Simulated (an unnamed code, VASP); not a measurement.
# Al3GaN4 in VASP and in the unnamed code

```
Al Ga N
1.0
     4.40124    0.00000    0.00000
     0.00000    4.40124    0.00000
     0.00000    0.00000    4.40124
Al Ga N
3 1 4
Cartesian
  2.2410 2.1726 0.0517
  2.1593 -0.0225 2.2425
  -0.0324 2.1841 2.1307
  0.0669 0.0355 -0.0133
  3.2524 3.2743 1.1044
  3.2621 1.1153 3.3047
  1.1193 3.2317 3.2767
  1.1350 1.2127 1.1063
```

Change from the starting cell: all atoms moved at random (sigma 0.03 Å a component).

Alike in both runs: task single point; functional r2SCAN; k mesh 6 × 6 × 6; occupations gaussian, width 0.05 eV; no spin polarisation.

```csv
,VASP,unnamed code
version,VASP 6.6.1,unnamed code
potentials or method,"VASP PAW PBE potentials, release 64 (Al, Ga_d, N)","scalar-relativistic, plane waves, PAW"
plane-wave cutoff (eV),520,500
valence electrons in the cell,42,42
```

|  | VASP | unnamed code | unnamed code less VASP |
| --- | --- | --- | --- |
| gap on the k mesh at the Fermi level (eV) | 3.71 | 3.71 | +0.003 |
| least direct gap on the mesh (eV) | 3.71 | 3.71 | +0.003 |
| pressure (GPa) | 0.9 | 0.9 | 0.00 |
| traceless stress, the component that is largest in VASP (GPa) | -1.34 | -1.33 | +0.006 |
| rms of the force components (eV/Å) | 0.803 | 0.802 | -0.0007 |

VASP's potentials were made for PBE, not for r2SCAN. Atom by atom the forces differ by 0.030 eV/Å (rms over components).

Cost of the runs:

- unnamed code: 30 s of wall time on 2 threads of an Intel Xeon Platinum 8259CL (Skylake/Cascade Lake), started by `dft run input.yaml --threads 2 --pin off --max-ram 5120MiB --backend cpu --events-out ev --progress --plain --runs-dir out`.

Each run was timed once on a host shared with other jobs, which can slow it. A run may also have computed things that aren't shown. The unnamed code was a development build.
